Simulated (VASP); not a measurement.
Write the native input for VASP 6.6.1 that does the following.

| Item | Value |
| --- | --- |
| Task | single point |
| Functional | PBE |
| Potentials or basis | VASP PAW PBE potentials, release 64 (V_sv, O) |
| Cutoff | 520 eV |
| k mesh | 9 × 9 × 1 |
| Occupations | gaussian, width 0.1 eV |
| Spin | no spin polarisation |
| Dipole correction | yes |
| Further INCAR settings | ALGO = Normal; EDIFF = 1e-06; NBANDS = 37 |

The structure of V4O lies in POSCAR:

```
V4O
1.0
    2.9971751491      0.0000000000      0.0000000000
    0.0000000000      2.9971751491      0.0000000000
    0.0000000000      0.0000000000     21.3333819395
V O
4 1
Direct
    0.5000000000      0.5000000000      0.1874995728
    0.0000000000      0.0000000000      0.2577457053
    0.5000000000      0.5000000000      0.3267158760
    0.0000000000      0.0000000000      0.3906263884
    0.0000000000      0.0000000000      0.5757822165
```

One way to write it, as run:

INCAR

```
SYSTEM = V4O
PREC     = Accurate       ! precision mode
ENCUT    = 520            ! plane-wave cutoff, eV
EDIFF    = 1E-6           ! SCF threshold, eV
ISMEAR   = 0              ! smearing method
SIGMA    = 0.1            ! smearing width, eV
LREAL    = .FALSE.        ! projectors in reciprocal space
LASPH    = .TRUE.         ! aspherical terms in the spheres
NELM     = 80             ! most SCF steps
ALGO     = Normal         ! electronic algorithm
ISIF     = 2              ! what is computed and relaxed
LWAVE    = .FALSE.        ! write WAVECAR
LCHARG   = .FALSE.        ! write CHGCAR
LDIPOL   = .TRUE.       
IDIPOL   = 3            
DIPOL    = 0.5 0.5 0.348
GGA      = PE             ! functional
NBANDS   = 37             ! bands
```

KPOINTS

```
regular mesh
0
G
  9 9 1
  0 0 0
```

Potentials or basis: VASP PAW PBE potentials, release 64 (V_sv, O).

Command:

```console
$ cat potpaw_PBE.64/V_sv/POTCAR potpaw_PBE.64/O/POTCAR > POTCAR
$ mpirun -np 1 vasp_std > vasp.out
```

Results of the run:

```json
{
 "Largest force": "0.578 eV/Å",
 "Band gap on the k mesh": "zero (band 29 reaches -1.11 eV, above the bottom of band 30 at -1.39 eV)"
}
```

Caveat: the run has no spin polarisation.

It took 2.1 min on 1 thread of Intel(R) Xeon(R) 6975P-C (Granite Rapids), on a shared host, peak memory 0.32 GiB.
